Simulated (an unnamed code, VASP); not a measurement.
# Pd in VASP and in the unnamed code

Contents of INCAR:

```
SYSTEM = Pd
PREC = Accurate
ENCUT = 520
EDIFF = 1E-6
ISMEAR = -1
SIGMA = 0.05
LREAL = .FALSE.
LASPH = .TRUE.
NELM = 150
ALGO = Normal
ISIF = 2
LWAVE = .FALSE.
LCHARG = .TRUE.
ISPIN = 2
MAGMOM = 0.322 0.322
LORBIT = 11
LMAXMIX = 4
GGA = B5
ALDAX = 1.0
AGGAX = 1.0
AGGAC = 1.0
ALDAC = 0.0
LELF = .TRUE.
LVHAR = .TRUE.
NBANDS = 21
```

File KPOINTS:

```
Automatic mesh
0
G
  14 14 8
  0 0 0
```

Contents of POSCAR:

```
Pd
1.0
    2.8950843293      0.0000000000      0.0000000000
   -1.4475421647      2.5072165753      0.0000000000
    0.0000000000      0.0000000000      4.8877099997
Pd
2
Direct
    0.3333333333      0.6666666667      0.2500000000
    0.6666666667      0.3333333333      0.7500000000
```

Input for the unnamed code:

```yaml
crystal:
  lattice:
    - [2.8950843293, 0.0, 0.0]
    - [-1.4475421647, 2.5072165753, 0.0]
    - [0.0, 0.0, 4.8877099997]
  atoms:
    - { symbol: Pd, position: [0.3333333333, 0.6666666667, 0.25], spin: 0.322 }
    - { symbol: Pd, position: [0.6666666667, 0.3333333333, 0.75], spin: 0.322 }
hamiltonian:
  xc: blyp
  pseudopotentials:
    kind: paw
    paw:
      Pd: "pseudopotentials/Pd.paw"
basis:
  ecutwfc: 420
  fft_grid_basis: typed
kpoints:
  mp_grid: { grid: [14, 14, 8], shift: [0, 0, 0] }
magnetization:
  spin_polarized: true
scf:
  occupations: { method: fermi_dirac, width: 0.05 }
  lower_state_search: "off"
output:
  stress: true
```

Alike in both runs: task single point; functional BLYP; k mesh 14 × 14 × 8; occupations fermi-dirac, width 0.05 eV; collinear spin.

```csv
,VASP,unnamed code
version,VASP 6.6.1,unnamed code
potentials or method,"VASP PAW PBE potentials, release 64 (Pd)","plane waves (420 eV) with PAW, scalar-relativistic"
plane-wave cutoff (eV),520,420
valence electrons in the cell,20,36
```

|  | VASP | unnamed code | unnamed code less VASP |
| --- | --- | --- | --- |
| pressure (GPa) | -7.8 | -8.0 | -0.20 |
| traceless stress, the component that is largest in VASP (GPa) | -0.43 | -0.36 | +0.070 |
| net moment per atom (μB) | 0.38 | 0.38 | +0.002 |
| size of the moment on the site where the two differ most (μB) | 0.38 | 0.39 | +0.007 |

VASP's potentials were made for PBE, not for BLYP. Site moments also hang on the region over which each program counts them. VASP's potentials hold 20 valence electrons a cell and the unnamed code's 36, so a difference there can come from the potentials and not from the codes.

Cost of the runs:

- unnamed code: 7.1 s of wall time on 2 threads of an Arm Neoverse V1.

Each run was timed once on a host shared with other jobs, which can slow it. A time includes anything else that the run computed. The unnamed code was a development build. These times show the scale of the cost.
